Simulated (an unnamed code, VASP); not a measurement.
**CdCl3 in VASP and in the unnamed code**

```
CELL_PARAMETERS angstrom
5.96906 0.00000 0.00000
0.00000 5.96906 0.00000
0.00000 0.00000 5.96906
ATOMIC_POSITIONS crystal
Cd 0.50000 0.50000 0.50000
Cd 0.00000 0.00000 0.00000
Cl 0.00000 0.50000 0.75000
Cl 0.50000 0.25000 0.00000
Cl 0.75000 0.00000 0.50000
Cl 0.00000 0.50000 0.25000
Cl 0.50000 0.75000 0.00000
Cl 0.25000 0.00000 0.50000
```

Change from the starting cell: species swapped into the Tl3Au type (Pm-3n, No. 223).

Alike in both runs: task relaxation of cell and atoms; functional PBE; k mesh 4 × 4 × 4; occupations gaussian, width 0.1 eV; no spin polarisation.

```csv
,VASP,unnamed code
version,VASP 6.6.1,unnamed code
potentials or method,"VASP PAW PBE potentials, release 64 (Cd, Cl), cutoff 500 eV","scalar-relativistic, plane waves, PAW"
valence electrons in the cell,66,82
```

|  | VASP | unnamed code | unnamed code less VASP |
| --- | --- | --- | --- |
| gap on the k mesh at the Fermi level, each at its own relaxed structure (eV) | none | none | - |
| relaxed volume (Å³/atom) | 21.30 | 21.46 | +0.157 |
| relaxed cell length with the largest relative difference (Å) | 5.544 | 5.558 | +0.0136 |

A gap of «none» marks a metal or a gap that the smearing closes. VASP's potentials hold 66 valence electrons a cell and the unnamed code's 82, so a difference there can come from the potentials and not from the codes.

Noted on VASP's run: the volume moved by over 15 %.

Cost of the runs:

- unnamed code: 27 s of wall time on 1 thread of an Arm Neoverse V2, started by `dft run input.yaml --threads 1 --pin off --max-ram 2048MiB --backend cpu --events-out ev --progress --plain --runs-dir out`.

Each time is that of a single run on a shared host, so it is rough. The unnamed code's time covers its whole relaxation, of 5 steps. The unnamed code was a development build.
